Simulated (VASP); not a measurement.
Runs of VASP 6.6.1 on SrTe. Symmetry: Pm-3m, No. 221, cubic system. Conventional cell: a = 4.079 Å, b = 4.079 Å, c = 4.079 Å, α = 90.00°, β = 90.00°, γ = 90.00°. Sr (site symmetry m-3m) has 8 Te at 3.53 Å and 6 Sr at 4.08 Å within 4.6 Å. Te (site symmetry m-3m) has 8 Sr at 3.53 Å and 6 Te at 4.08 Å within 4.6 Å. 

| level | k mesh | cutoff (eV) | smearing | grid for exact exchange (PRECFOCK) | share of exact exchange | screening parameter | gap on the mesh (eV) | pressure (GPa) |
| --- | --- | --- | --- | --- | --- | --- | --- | --- |
| PBE | 4 × 4 × 4 | 500 | tetrahedron | - | - | - | 0.43 | 0.5 |
| PBE-based screened hybrid with 35 % exact exchange | 4 × 4 × 4 | 400 | gaussian 0.01 eV | Normal | 0.35 | 0.1 1/Å | 1.79 | -0.6 |
| PBE-based global hybrid with 35 % exact exchange | 4 × 4 × 4 | 400 | gaussian 0.01 eV | Normal | 0.35 | - | (a) | (b) |
| PBE | 3 × 3 × 3 | 500 | gaussian 0.01 eV | - | - | - | 1.35 | (c) |
| PBE | 4 × 4 × 4 | 500 | gaussian 0.5 eV | - | - | - | 0.46 | 0.4 |
| HSE06 | 3 × 3 × 3 | 400 | gaussian 0.01 eV | Normal | 0.25 | 0.2079 1/Å | 2.12 | 0.2 |
| PBE | 4 × 4 × 4 | 500 | methfessel-paxton 0.001 eV | - | - | - | 0.43 | 0.5 |
| HSE06 | 2 × 2 × 2 | 400 | gaussian 0.01 eV | Normal | 0.25 | 0.2079 1/Å | 1.06 | (d) |

Alike in all rows: task single point; potentials or basis VASP PAW PBE potentials, release 64 (Sr_sv, Te); no spin polarisation; cell as given.

Fill in the values left out.

(a) 2.34; (b) -0.5; (c) 0.9; (d) 2.8.

Caveats: some runs use coarse meshes; the structure was generated, so it needn't be the stable form of SrTe; spin-orbit coupling is left out, which moves the levels of the heavy elements; the PAW data sets were made with another functional, which shifts forces and pressure a little (at least some runs); semilocal functionals underestimate gaps, and a narrow one can read as zero (at least some runs); an odd mesh through Γ misses points on the zone boundary, where band edges can lie (at least some runs); so wide a smearing shifts energies and pressures (at least some runs).

A k mesh can miss the band edges, and the runs leave out spin-orbit coupling on Sr, Te.

Run times: 8 timed runs behind this (inputs of 2 atoms) took 14 s to 10 min of wall time each (median 48 s), on one MPI rank of Intel Xeon 8259CL. Among them: PBE single point (4 runs), 14 to 24 s each; HSE06 single point (2 runs), 73 s to 2.3 min each. Launch command: `mpirun -np 1 vasp_std > vasp.out`. This isn't a like-for-like benchmark. The hosts were shared with other jobs, which can slow a run.
